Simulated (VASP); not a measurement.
# LiCaI3 (Pm-3m) in VASP: single point with PBE

Aim: the single point of LiCaI3 with PBE.

Program: VASP 6.6.1. These are calculated values, not measurements. Logs are shortened: lines on timing, memory, paths and dates and some standing lists are left out, and cuts for length are marked.

**1. The cell of the first run**

It takes space group Pm-3m (No. 221, cubic). Conventional cell: a = 5.543 Å, b = 5.543 Å, c = 5.543 Å, α = 90.00°, β = 90.00°, γ = 90.00°. Ca (site symmetry m-3m) has 12 I at 3.92 Å and 8 Li at 4.80 Å within 5.1 Å. Li (site symmetry m-3m) has 6 I at 2.77 Å within 3.7 Å. Within 3.7 Å of I (site symmetry 4/mmm) lie 2 Li at 2.77 Å.

**2. Single point, PBE**

INCAR reads:

```
ALGO     = Normal         # electronic algorithm
EDIFF    = 1E-6           # SCF threshold, eV
ENCUT    = 750            # plane-wave cutoff, eV
GGA      = PE             # functional
GGA_COMPAT= False        
ISIF     = 2              # what is computed and relaxed
ISMEAR   = 0              # smearing method
LASPH    = True           # aspherical terms in the spheres
LCHARG   = False          # write CHGCAR
LREAL    = False          # projectors in reciprocal space
LWAVE    = False          # write WAVECAR
NBANDS   = 25             # bands
NELM     = 120            # most SCF steps
PREC     = Accurate       # precision mode
SIGMA    = 0.02           # smearing width, eV
```

KPOINTS reads:

```
k-points
0
Gamma
  5 5 5
```

POSCAR reads:

```
LiCaI3
1.0
    5.5428034114      0.0000000000      0.0000000000
    0.0000000000      5.5428034114      0.0000000000
    0.0000000000      0.0000000000      5.5428034114
Ca Li I
1 1 3
Direct
    0.0000000000      0.0000000000      0.0000000000
    0.5000000000      0.5000000000      0.5000000000
    0.5000000000      0.5000000000      0.0000000000
    0.0000000000      0.5000000000      0.5000000000
    0.5000000000      0.0000000000      0.5000000000
```

Potentials or basis: VASP PAW PBE potentials, release 64 (Ca_sv, Li_sv, I).

Started as:

```bash
> cat potpaw_PBE.64/Ca_sv/POTCAR potpaw_PBE.64/Li_sv/POTCAR potpaw_PBE.64/I/POTCAR > POTCAR
> mpirun -np 1 vasp_std > vasp.out
```

OUTCAR:

```text
EDIFF = 1E-6
   ENCUT = 750
   GGA = PE
   ISIF = 2
   ISMEAR = 0
   LASPH = True
   LREAL = False
   NELM = 120
   PREC = Accurate

 ion  position               nearest neighbor table
   1  0.000  0.000  0.000-
   2  0.500  0.500  0.500-   3 2.77   4 2.77   5 2.77   3 2.77   5 2.77   4 2.77
   3  0.500  0.500  0.000-   2 2.77   2 2.77
   4  0.000  0.500  0.500-   2 2.77   2 2.77
   5  0.500  0.000  0.500-   2 2.77   2 2.77

  LATTYP: Found a simple cubic cell.
 ALAT       =     5.5428034114

  Lattice vectors:

 A1 = (   5.5428034114,   0.0000000000,   0.0000000000)
 A2 = (   0.0000000000,   5.5428034114,   0.0000000000)
 A3 = (   0.0000000000,   0.0000000000,   5.5428034114)

Analysis of symmetry for initial positions (statically):
=====================================================================
 Subroutine PRICEL returns:
 Original cell was already a primitive cell.

 Routine SETGRP: Setting up the symmetry group for a
 simple cubic supercell.

 Subroutine GETGRP returns: Found 48 space group operations
 (whereof 48 operations were pure point group operations)
 out of a pool of 48 trial point group operations.

The static configuration has the point symmetry O_h .

Analysis of symmetry for dynamics (positions and initial velocities):
=====================================================================
 Subroutine PRICEL returns:
 Original cell was already a primitive cell.

 Routine SETGRP: Setting up the symmetry group for a
 simple cubic supercell.

 Subroutine GETGRP returns: Found 48 space group operations
 (whereof 48 operations were pure point group operations)
 out of a pool of 48 trial point group operations.

The dynamic configuration has the point symmetry O_h .

 Subroutine INISYM returns: Found 48 space group operations
 (whereof 48 operations are pure point group operations),
 and found     1 'primitive' translations

----------------------------------------------------------------------------------------

                                     Primitive cell

  volume of cell :     170.2897

  direct lattice vectors                    reciprocal lattice vectors
     5.542803411  0.000000000  0.000000000     0.180414120  0.000000000  0.000000000
     0.000000000  5.542803411  0.000000000     0.000000000  0.180414120  0.000000000
     0.000000000  0.000000000  5.542803411     0.000000000  0.000000000  0.180414120

  length of vectors
     5.542803411  5.542803411  5.542803411     0.180414120  0.180414120  0.180414120

  position of ions in fractional coordinates (direct lattice)
     0.000000000  0.000000000  0.000000000
     0.500000000  0.500000000  0.500000000
     0.500000000  0.500000000  0.000000000
     0.000000000  0.500000000  0.500000000
     0.500000000  0.000000000  0.500000000

  ion indices of the primitive-cell ions
   primitive index   ion index
                 1           1
                 2           2
                 3           3
                 4           4
                 5           5

----------------------------------------------------------------------------------------

 KPOINTS: k-points

Automatic generation of k-mesh.
 Grid dimensions read from file:
 generate k-points for:    5    5    5

 Generating k-lattice:

  Cartesian coordinates                     Fractional coordinates (reciprocal lattice)
     0.036082824  0.000000000  0.000000000     0.200000000  0.000000000  0.000000000
     0.000000000  0.036082824  0.000000000     0.000000000  0.200000000  0.000000000
     0.000000000  0.000000000  0.036082824     0.000000000  0.000000000  0.200000000

  Length of vectors
     0.036082824  0.036082824  0.036082824

  Shift w.r.t. Gamma in fractional coordinates (k-lattice)
     0.000000000  0.000000000  0.000000000

 Subroutine IBZKPT returns following result:
 ===========================================

 Found     10 irreducible k-points:

 Following reciprocal coordinates:
            Coordinates               Weight
  0.000000  0.000000  0.000000      1.000000
  0.200000  0.000000  0.000000      6.000000
  0.400000  0.000000  0.000000      6.000000
  0.200000  0.200000  0.000000     12.000000
  0.400000  0.200000  0.000000     24.000000
  0.400000  0.400000  0.000000     12.000000
  0.200000  0.200000  0.200000      8.000000
  0.400000  0.200000  0.200000     24.000000
  0.400000  0.400000  0.200000     24.000000
  0.400000  0.400000  0.400000      8.000000
   k-points           NKPTS =     10   k-points in BZ     NKDIM =     10   number of bands    NBANDS=     25
   number of dos      NEDOS =    301   number of ions     NIONS =      5
   total plane-waves  NPLWV = 125000
   dimension x,y,z NGX =    50 NGY =   50 NGZ =   50
   dimension x,y,z NGXF=   100 NGYF=  100 NGZF=  100
   ions per type =               1   1   3
   NGX,Y,Z   is equivalent  to a cutoff of  15.00, 15.00, 15.00 a.u.
   NGXF,Y,Z  is equivalent  to a cutoff of  29.99, 29.99, 29.99 a.u.
 SYSTEM =  unknown system
   PREC   = accura    normal or accurate (medium, high low for compatibility)
   ISTART =      0    job   : 0-new  1-cont  2-samecut
   ICHARG =      2    charge: 1-file 2-atom 10-const
   ISPIN  =      1    spin polarized calculation?
   LNONCOLLINEAR =      F non collinear calculations
   LSORBIT =      F    spin-orbit coupling
   LASPH  =      T    aspherical Exc in radial PAW
   ENCUT  =  750.0 eV  55.12 Ry    7.42 a.u.  12.38 12.38 12.38*2*pi/ulx,y,z
   NELM   =    120;   NELMIN=  2; NELMDL= -5     # of ELM steps
   EDIFF  = 0.1E-05   stopping-criterion for ELM
   LREAL  =      F    real-space projection
   EDIFFG = 0.1E-04   stopping-criterion for IOM
   NSW    =      0    number of steps for IOM
   IBRION =     -1    ionic relax: 0-MD 1-quasi-New 2-CG
   NFREE  =      0    steps in history (QN), initial steepest desc. (CG)
   ISIF   =      2    stress and relaxation
   ISYM   =      2    0-nonsym 1-usesym 2-fastsym
   POTIM  = 0.5000    time-step for ionic-motion
   TEBEG  =    0.0;   TEEND  =   0.0 temperature during run
   PSTRESS=    0.0 pullay stress
   NELECT =      34.0000    total number of electrons
   NUPDOWN=      -1.0000    fix difference up-down
   EMIN   =  10.00;   EMAX   =-10.00  energy-range for DOS
   EFERMI =   0.00;   METHOD = LEGACY
   ISMEAR =     0;   SIGMA  =   0.02  broadening in eV -4-tet -1-fermi 0-gaus
   EFERMI_NEDOS =   21; number of points for ismear=-14 and -15
   IALGO  =     38    algorithm
   IMIX   =      4    mixing-type and parameters
     AMIX     =   0.40;   BMIX     =  1.00
     AMIX_MAG =   1.60;   BMIX_MAG =  1.00
  volume/ion in A,a.u.               =      34.06       229.83
  Fermi-wavevector in a.u.,A,eV,Ry     =   0.956838  1.808161 12.456659  0.915539
  Thomas-Fermi vector in A             =   2.085802
   LORBIT       =      0    0 simple, 1 ext, 2 COOP (PROOUT), +10 PAW based schemes
   GGA     = PE    functional components
   LHFCALC =     F    Hartree Fock is set to
   AEXX    =    0.0000 exact exchange contribution
   IVDW    =     0    specifies the selected vdW correction
   LEPSILON=     F    determine dielectric tensor
   LRPA    =     F    only Hartree local field effects (RPA)
 non-spin polarized calculation
 Gauss-broadening in eV      SIGMA  =   0.02
  energy-cutoff  :      750.00
  volume of cell :      170.29
 maximum number of plane-waves:      8025
 NGX is ok and might be reduce to    50

 number of electron      33.9999994 magnetization

 Free energy of the ion-electron system (eV)
  ---------------------------------------------------
  ext. energy  EPLUGINS =         0.00000000
  ---------------------------------------------------
  free energy    TOTEN  =       -13.61913943 eV

  energy without entropy =      -13.61913943  energy(sigma->0) =      -13.61913943

 E-fermi :   3.0437     XC(G=0):  -8.2059

 val. band max:        2.8175419679   @ k =   0.4000   0.4000   0.4000
 cond. band min:       4.0959410003   @ k =   0.0000   0.0000   0.0000
 fundamental gap:      1.2783990324
 Fermi energy:         3.0436613301

 k-point     1 :       0.0000    0.0000    0.0000
  band No.  band energies     occupation
      1     -42.1235      2.00000
      2     -39.9907      2.00000
      3     -20.9019      2.00000
      4     -20.9019      2.00000
      5     -20.9019      2.00000
      6      -9.2899      2.00000
[... 17 lines left out ...]
     24       7.8193      0.00000
     25       9.2856      0.00000

 k-point     2 :       0.2000    0.0000    0.0000
  band No.  band energies     occupation
      1     -42.1235      2.00000
      2     -39.9907      2.00000
      3     -20.9022      2.00000
      4     -20.9018      2.00000
      5     -20.9018      2.00000
      6      -9.2122      2.00000
[... 17 lines left out ...]
     24       8.2300      0.00000
     25       8.5322      0.00000

 k-point     3 :       0.4000    0.0000    0.0000
  band No.  band energies     occupation
      1     -42.1235      2.00000
      2     -39.9907      2.00000
      3     -20.9027      2.00000
      4     -20.9018      2.00000
      5     -20.9018      2.00000
      6      -9.0199      2.00000
[... 17 lines left out ...]
     24       7.1207      0.00000
     25       8.6518      0.00000

 k-point     4 :       0.2000    0.2000    0.0000
  band No.  band energies     occupation
      1     -42.1235      2.00000
      2     -39.9907      2.00000
      3     -20.9021      2.00000
      4     -20.9021      2.00000
      5     -20.9018      2.00000
      6      -9.1389      2.00000
[... 17 lines left out ...]
     24       8.2456      0.00000
     25       8.4070      0.00000

 k-point     5 :       0.4000    0.2000    0.0000
  band No.  band energies     occupation
      1     -42.1235      2.00000
      2     -39.9907      2.00000
      3     -20.9026      2.00000
      4     -20.9021      2.00000
      5     -20.9017      2.00000
      6      -8.9558      2.00000
[... 17 lines left out ...]
     24       7.3496      0.00000
     25       8.2025      0.00000

 k-point     6 :       0.4000    0.4000    0.0000
  band No.  band energies     occupation
      1     -42.1236      2.00000
      2     -39.9907      2.00000
      3     -20.9025      2.00000
      4     -20.9025      2.00000
      5     -20.9017      2.00000
      6      -8.7894      2.00000
[... 17 lines left out ...]
     24       7.4995      0.00000
     25       7.9939      0.00000

 k-point     7 :       0.2000    0.2000    0.2000
  band No.  band energies     occupation
      1     -42.1235      2.00000
      2     -39.9907      2.00000
      3     -20.9021      2.00000
      4     -20.9021      2.00000
      5     -20.9021      2.00000
      6      -9.0709      2.00000
[... 17 lines left out ...]
     24       7.4269      0.00000
     25       8.2934      0.00000

 k-point     8 :       0.4000    0.2000    0.2000
  band No.  band energies     occupation
      1     -42.1236      2.00000
      2     -39.9907      2.00000
      3     -20.9026      2.00000
      4     -20.9020      2.00000
      5     -20.9020      2.00000
      6      -8.8999      2.00000
[... 17 lines left out ...]
     24       7.2742      0.00000
     25       8.2436      0.00000

 k-point     9 :       0.4000    0.4000    0.2000
  band No.  band energies     occupation
      1     -42.1236      2.00000
      2     -39.9907      2.00000
      3     -20.9025      2.00000
      4     -20.9025      2.00000
      5     -20.9020      2.00000
      6      -8.7559      2.00000
[... 17 lines left out ...]
     24       7.9673      0.00000
     25       8.6267      0.00000

 k-point    10 :       0.4000    0.4000    0.4000
  band No.  band energies     occupation
      1     -42.1236      2.00000
      2     -39.9906      2.00000
      3     -20.9024      2.00000
      4     -20.9024      2.00000
      5     -20.9024      2.00000
      6      -8.6716      2.00000
[... 17 lines left out ...]
     24       8.3600      0.00000
     25       8.9114      0.00000

------------------------ aborting loop because EDIFF is reached ----------------------------------------

  FORCE on cell =-STRESS in cart. coord.  units (eV):
  Direction    XX          YY          ZZ          XY          YZ          ZX
  --------------------------------------------------------------------------------------
  -------------------------------------------------------------------------------------
  Total        0.0230992      0.0230992      0.0230992      0.0000000     -0.0000000      0.0000000
  in kB        0.2173301      0.2173301      0.2173301      0.0000000     -0.0000000      0.0000000
  external PRESSURE =       0.2173301 kB  Pullay stress =       0.0000000 kB

 VOLUME and BASIS-vectors are now :
 -----------------------------------------------------------------------------
  energy-cutoff  :      750.00
  volume of cell :      170.29
      direct lattice vectors                 reciprocal lattice vectors
     5.542803411  0.000000000  0.000000000     0.180414120  0.000000000  0.000000000
     0.000000000  5.542803411  0.000000000     0.000000000  0.180414120  0.000000000
     0.000000000  0.000000000  5.542803411     0.000000000  0.000000000  0.180414120

 POSITION                                       TOTAL-FORCE (eV/Angst)
 -----------------------------------------------------------------------------------
      0.00000      0.00000      0.00000         0.000000      0.000000      0.000000
      2.77140      2.77140      2.77140         0.000000      0.000000      0.000000
      2.77140      2.77140      0.00000         0.000000      0.000000      0.000000
      0.00000      2.77140      2.77140         0.000000      0.000000      0.000000
      2.77140      0.00000      2.77140         0.000000      0.000000      0.000000
 -----------------------------------------------------------------------------------
    total drift:                                0.000000     -0.000000      0.000000

  FREE ENERGIE OF THE ION-ELECTRON SYSTEM (eV)
  ---------------------------------------------------
  free  energy   TOTEN  =       -13.6191394275 eV

  energy  without entropy=      -13.6191394275  energy(sigma->0) =      -13.61913943
```

Wall time 71 s (1 thread of Intel Xeon 8481C, shared host); peak memory 0.38 GiB.

Results:

```yaml
Free_energy: -13.6191 eV
Pressure: 0.0 GPa
Band_gap_on_the_k_mesh: 1.28 eV (least direct gap 1.51 eV)
```

Levels at points of the mesh, in eV from the valence-band top:
| k point | band 13 | band 14 | band 15 | band 16 | band 17 | band 18 | band 19 | band 20 | band 21 | band 22 |
| --- | --- | --- | --- | --- | --- | --- | --- | --- | --- | --- |
| (0.00, 0.00, 0.00) | -0.96 | -0.96 | -0.23 | -0.23 | -0.23 | 1.28 | 2.17 | 2.17 | 2.41 | 2.41 |

Caveat: spin-orbit coupling is left out, which moves the levels of the heavy elements; an odd mesh through Γ misses points on the zone boundary, where band edges can lie.
